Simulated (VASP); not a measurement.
# Sn3As (Pm-3m) in VASP: single point with PBE0

Aim: the single point of Sn3As with PBE0.

All numbers are computed with VASP 6.6.1; they aren't measurements. Logs are shortened: lines on timing, memory, paths and dates and some standing lists are left out, and cuts for length are marked.

## (1) The cell of the first run

It takes space group Pm-3m (No. 221, cubic). Conventional cell: a = 4.633 Å, b = 4.633 Å, c = 4.633 Å, α = 90.00°, β = 90.00°, γ = 90.00°. As (site symmetry m-3m) has 12 Sn at 3.28 Å within 4.3 Å. Within 4.3 Å of Sn (site symmetry 4/mmm) lie 4 As at 3.28 Å and 8 Sn at 3.28 Å.

## (2) Single point, PBE0

Contents of POSCAR:

```
Sn3As
1.0
    4.6330575456      0.0000000000      0.0000000000
    0.0000000000      4.6330575456      0.0000000000
    0.0000000000      0.0000000000      4.6330575456
As Sn
1 3
Direct
    0.0000000000      0.0000000000      0.0000000000
    0.0000000000      0.5000000000      0.5000000000
    0.5000000000      0.0000000000      0.5000000000
    0.5000000000      0.5000000000      0.0000000000
```

Contents of INCAR.step1:

```
PREC = Accurate
ENCUT = 400
EDIFF = 1E-5
ISMEAR = -1
SIGMA = 0.01
LREAL = False
LASPH = True
NELM = 120
ALGO = Normal
ISIF = 2
LWAVE = True
NBANDS = 32
GGA = PE
GGA_COMPAT = False
```

Contents of INCAR.step2:

```
PREC = Accurate
ENCUT = 400
EDIFF = 1E-6
ISMEAR = -1
SIGMA = 0.01
LREAL = False
LASPH = True
NELM = 120
ALGO = Normal
ISIF = 2
LWAVE = False
LCHARG = True
GGA = PE
LHFCALC = True
AEXX = 0.25
PRECFOCK = Normal
LELF = True
LVHAR = True
NBANDS = 32
ISTART = 1
GGA_COMPAT = False
```

Contents of KPOINTS:

```
Automatic mesh
0
Gamma
  4 4 4
```

Potentials or basis: VASP PAW PBE potentials, release 64 (As, Sn_d).

On the command line:

```bash
cat potpaw_PBE.64/As/POTCAR potpaw_PBE.64/Sn_d/POTCAR > POTCAR
cp INCAR.step1 INCAR
mpirun -np 1 vasp_std > vasp.out
cp INCAR.step2 INCAR
mpirun -np 1 vasp_std > vasp.out
```

OUTCAR:

```text
PREC = Accurate
   ENCUT = 400
   EDIFF = 1E-6
   ISMEAR = -1
   LREAL = False
   LASPH = True
   NELM = 120
   ISIF = 2
   GGA = PE
   LHFCALC = True
   AEXX = 0.25
   PRECFOCK = Normal
   ISTART = 1

 ion  position               nearest neighbor table
   1  0.000  0.000  0.000-   2 3.28   3 3.28   4 3.28   2 3.28   3 3.28   2 3.28   4 3.28   2 3.28
                             3 3.28   4 3.28   3 3.28   4 3.28
   2  0.000  0.500  0.500-   1 3.28   3 3.28   4 3.28   1 3.28   4 3.28   1 3.28   3 3.28   1 3.28
                             3 3.28   4 3.28   4 3.28   3 3.28
   3  0.500  0.000  0.500-   1 3.28   2 3.28   4 3.28   1 3.28   4 3.28   2 3.28   4 3.28   4 3.28
                             1 3.28   2 3.28   1 3.28   2 3.28
   4  0.500  0.500  0.000-   1 3.28   2 3.28   3 3.28   2 3.28   3 3.28   1 3.28   3 3.28   3 3.28
                             1 3.28   2 3.28   2 3.28   1 3.28

  LATTYP: Found a simple cubic cell.
 ALAT       =     4.6330575456

  Lattice vectors:

 A1 = (   4.6330575456,   0.0000000000,   0.0000000000)
 A2 = (   0.0000000000,   4.6330575456,   0.0000000000)
 A3 = (   0.0000000000,   0.0000000000,   4.6330575456)

Analysis of symmetry for initial positions (statically):
=====================================================================
 Subroutine PRICEL returns:
 Original cell was already a primitive cell.

 Routine SETGRP: Setting up the symmetry group for a
 simple cubic supercell.

 Subroutine GETGRP returns: Found 48 space group operations
 (whereof 48 operations were pure point group operations)
 out of a pool of 48 trial point group operations.

The static configuration has the point symmetry O_h .

Analysis of symmetry for dynamics (positions and initial velocities):
=====================================================================
 Subroutine PRICEL returns:
 Original cell was already a primitive cell.

 Routine SETGRP: Setting up the symmetry group for a
 simple cubic supercell.

 Subroutine GETGRP returns: Found 48 space group operations
 (whereof 48 operations were pure point group operations)
 out of a pool of 48 trial point group operations.

The dynamic configuration has the point symmetry O_h .

 Subroutine INISYM returns: Found 48 space group operations
 (whereof 48 operations are pure point group operations),
 and found     1 'primitive' translations

----------------------------------------------------------------------------------------

                                     Primitive cell

  volume of cell :      99.4496

  direct lattice vectors                    reciprocal lattice vectors
     4.633057546  0.000000000  0.000000000     0.215840185  0.000000000  0.000000000
     0.000000000  4.633057546  0.000000000     0.000000000  0.215840185  0.000000000
     0.000000000  0.000000000  4.633057546     0.000000000  0.000000000  0.215840185

  length of vectors
     4.633057546  4.633057546  4.633057546     0.215840185  0.215840185  0.215840185

  position of ions in fractional coordinates (direct lattice)
     0.000000000  0.000000000  0.000000000
     0.000000000  0.500000000  0.500000000
     0.500000000  0.000000000  0.500000000
     0.500000000  0.500000000  0.000000000

  ion indices of the primitive-cell ions
   primitive index   ion index
                 1           1
                 2           2
                 3           3
                 4           4

----------------------------------------------------------------------------------------

 KPOINTS: Automatic mesh

Automatic generation of k-mesh.
 Grid dimensions read from file:
 generate k-points for:    4    4    4

 Generating k-lattice:

  Cartesian coordinates                     Fractional coordinates (reciprocal lattice)
     0.053960046  0.000000000  0.000000000     0.250000000  0.000000000  0.000000000
     0.000000000  0.053960046  0.000000000     0.000000000  0.250000000  0.000000000
     0.000000000  0.000000000  0.053960046     0.000000000  0.000000000  0.250000000

  Length of vectors
     0.053960046  0.053960046  0.053960046

  Shift w.r.t. Gamma in fractional coordinates (k-lattice)
     0.000000000  0.000000000  0.000000000

 Subroutine IBZKPT returns following result:
 ===========================================

 Found     10 irreducible k-points:

 Following reciprocal coordinates:
            Coordinates               Weight
  0.000000  0.000000  0.000000      1.000000
  0.250000  0.000000  0.000000      6.000000
  0.500000  0.000000  0.000000      3.000000
  0.250000  0.250000  0.000000     12.000000
  0.500000  0.250000  0.000000     12.000000
  0.500000  0.500000  0.000000      3.000000
  0.250000  0.250000  0.250000      8.000000
  0.500000  0.250000  0.250000     12.000000
  0.500000  0.500000  0.250000      6.000000
  0.500000  0.500000  0.500000      1.000000
   k-points           NKPTS =     10   k-points in BZ     NKDIM =     64   number of bands    NBANDS=     32
   number of dos      NEDOS =    301   number of ions     NIONS =      4
   total plane-waves  NPLWV =  27000
   dimension x,y,z NGX =    30 NGY =   30 NGZ =   30
   dimension x,y,z NGXF=    60 NGYF=   60 NGZF=   60
   ions per type =               1   3
   NGX,Y,Z   is equivalent  to a cutoff of  10.76, 10.76, 10.76 a.u.
   NGXF,Y,Z  is equivalent  to a cutoff of  21.53, 21.53, 21.53 a.u.
 SYSTEM =  unknown system
   PREC   = accura    normal or accurate (medium, high low for compatibility)
   ISTART =      1    job   : 0-new  1-cont  2-samecut
   ICHARG =      0    charge: 1-file 2-atom 10-const
   ISPIN  =      1    spin polarized calculation?
   LNONCOLLINEAR =      F non collinear calculations
   LSORBIT =      F    spin-orbit coupling
   LASPH  =      T    aspherical Exc in radial PAW
   ENCUT  =  400.0 eV  29.40 Ry    5.42 a.u.   7.56  7.56  7.56*2*pi/ulx,y,z
   NELM   =    120;   NELMIN=  2; NELMDL=  0     # of ELM steps
   EDIFF  = 0.1E-05   stopping-criterion for ELM
   LREAL  =      F    real-space projection
   EDIFFG = 0.1E-04   stopping-criterion for IOM
   NSW    =      0    number of steps for IOM
   IBRION =     -1    ionic relax: 0-MD 1-quasi-New 2-CG
   NFREE  =      0    steps in history (QN), initial steepest desc. (CG)
   ISIF   =      2    stress and relaxation
   ISYM   =      3    0-nonsym 1-usesym 2-fastsym
   POTIM  = 0.5000    time-step for ionic-motion
   TEBEG  =    0.0;   TEEND  =   0.0 temperature during run
   PSTRESS=    0.0 pullay stress
   NELECT =      47.0000    total number of electrons
   NUPDOWN=      -1.0000    fix difference up-down
   EMIN   =  10.00;   EMAX   =-10.00  energy-range for DOS
   EFERMI =   0.00;   METHOD = LEGACY
   ISMEAR =    -1;   SIGMA  =   0.01  broadening in eV -4-tet -1-fermi 0-gaus
   EFERMI_NEDOS =   21; number of points for ismear=-14 and -15
   IALGO  =     38    algorithm
   IMIX   =      1    mixing-type and parameters
     AMIX     =   0.40;   BMIX     =  1.00
     AMIX_MAG =   1.60;   BMIX_MAG =  1.00
  volume/ion in A,a.u.               =      24.86       167.78
  Fermi-wavevector in a.u.,A,eV,Ry     =   1.275185  2.409750 22.124379  1.626096
  Thomas-Fermi vector in A             =   2.407911
   LORBIT       =      0    0 simple, 1 ext, 2 COOP (PROOUT), +10 PAW based schemes
   GGA     = PE    functional components
   LHFCALC =     T    Hartree Fock is set to
   PRECFOCK=normal    Normal, Fast or Accurate (Low or Medium for compatibility)
   ENCUT4O =  -1.0   cutoff for four orbital integrals eV
   NKREDX  =     1    reduce k-point grid by
   NKREDY  =     1    reduce k-point grid by
   NKREDZ  =     1    reduce k-point grid by
   AEXX    =    0.2500 exact exchange contribution
   HFSCREEN=    0.0000 screening length (either q_TF or 0.3 A-1)
   HFSCREENC=   0.0000 screening length for correlation (either q_TF or 0.3 A-1)
   ENCUTFOCK=  -1.0 apply spherical cutoff to Coloumb kernel
   IVDW    =     0    specifies the selected vdW correction
   LEPSILON=     F    determine dielectric tensor
   LRPA    =     F    only Hartree local field effects (RPA)
 non-spin polarized calculation
  energy-cutoff  :      400.00
  volume of cell :       99.45
 maximum number of plane-waves:      1856
  NGX = 24; NGY = 24; NGZ = 24

 number of electron      47.0000056 magnetization

 Free energy of the ion-electron system (eV)
  ---------------------------------------------------
  ext. energy  EPLUGINS =         0.00000000
  ---------------------------------------------------
  free energy    TOTEN  =       -20.20151242 eV

  energy without entropy =      -20.20151242  energy(sigma->0) =      -20.20151242

 E-fermi :   7.8389     XC(G=0):  -8.2852

 val. band max:        7.5587491407   @ k =   0.2500   0.0000   0.0000
 cond. band min:       8.2266614247   @ k =   0.5000   0.5000   0.0000
 fundamental gap:      0.6679122839
 Fermi energy:         7.8389233088

 k-point     1 :       0.0000    0.0000    0.0000
  band No.  band energies     occupation
      1     -16.6426      2.00000
      2     -16.6426      2.00000
      3     -16.6426      2.00000
      4     -16.5911      2.00000
      5     -16.5911      2.00000
      6     -16.5907      2.00000
[... 24 lines left out ...]
     31      14.4674      0.00000
     32      14.4837      0.00000

 k-point     2 :       0.2500    0.0000    0.0000
  band No.  band energies     occupation
      1     -16.6353      2.00000
      2     -16.6039      2.00000
      3     -16.6039      2.00000
      4     -16.5886      2.00000
      5     -16.5683      2.00000
      6     -16.5634      2.00000
[... 24 lines left out ...]
     31      14.8736      0.00000
     32      14.8858      0.00000
[... 243 lines left out ...]
     31      15.2612      0.00000
     32      17.3458      0.00000

 k-point    10 :       0.5000    0.5000    0.5000
  band No.  band energies     occupation
      1     -16.6122      2.00000
      2     -16.5880      2.00000
      3     -16.5880      2.00000
      4     -16.5880      2.00000
      5     -16.5611      2.00000
      6     -16.5611      2.00000
[... 24 lines left out ...]
     31      15.7439      0.00000
     32      17.3015      0.00000

------------------------ aborting loop because EDIFF is reached ----------------------------------------

  FORCE on cell =-STRESS in cart. coord.  units (eV):
  Direction    XX          YY          ZZ          XY          YZ          ZX
  --------------------------------------------------------------------------------------
  -------------------------------------------------------------------------------------
  Total       -0.1236611     -0.1236611     -0.1236611     -0.0000000     -0.0000000     -0.0000000
  in kB       -1.9922359     -1.9922359     -1.9922359     -0.0000000     -0.0000000     -0.0000000
  external PRESSURE =      -1.9922359 kB  Pullay stress =       0.0000000 kB

 VOLUME and BASIS-vectors are now :
 -----------------------------------------------------------------------------
  energy-cutoff  :      400.00
  volume of cell :       99.45
      direct lattice vectors                 reciprocal lattice vectors
     4.633057546  0.000000000  0.000000000     0.215840185  0.000000000  0.000000000
     0.000000000  4.633057546  0.000000000     0.000000000  0.215840185  0.000000000
     0.000000000  0.000000000  4.633057546     0.000000000  0.000000000  0.215840185

 POSITION                                       TOTAL-FORCE (eV/Angst)
 -----------------------------------------------------------------------------------
      0.00000      0.00000      0.00000         0.000000      0.000000      0.000000
      0.00000      2.31653      2.31653         0.000000      0.000000      0.000000
      2.31653      0.00000      2.31653         0.000000      0.000000      0.000000
      2.31653      2.31653      0.00000         0.000000      0.000000      0.000000
 -----------------------------------------------------------------------------------
    total drift:                                0.000000     -0.000002      0.000001

  FREE ENERGIE OF THE ION-ELECTRON SYSTEM (eV)
  ---------------------------------------------------
  free  energy   TOTEN  =       -20.2015124182 eV

  energy  without entropy=      -20.2015124182  energy(sigma->0) =      -20.20151242
```

Run time: 85 min. Hardware: 1 thread of Intel Xeon 8259CL, shared host; peak memory 0.2 GiB.

What came out:

- Free energy: -20.2015 eV
- Pressure: -0.2 GPa
- Band gap on the k mesh: zero (an odd number of electrons rules out a gap without spin polarisation)

Caveat: the PAW data sets were made with another functional, which shifts forces and pressure a little; spin-orbit coupling is left out, which moves the levels of the heavy elements.

The gap in the log of VASP goes by the Fermi energy; the results here count the filled bands.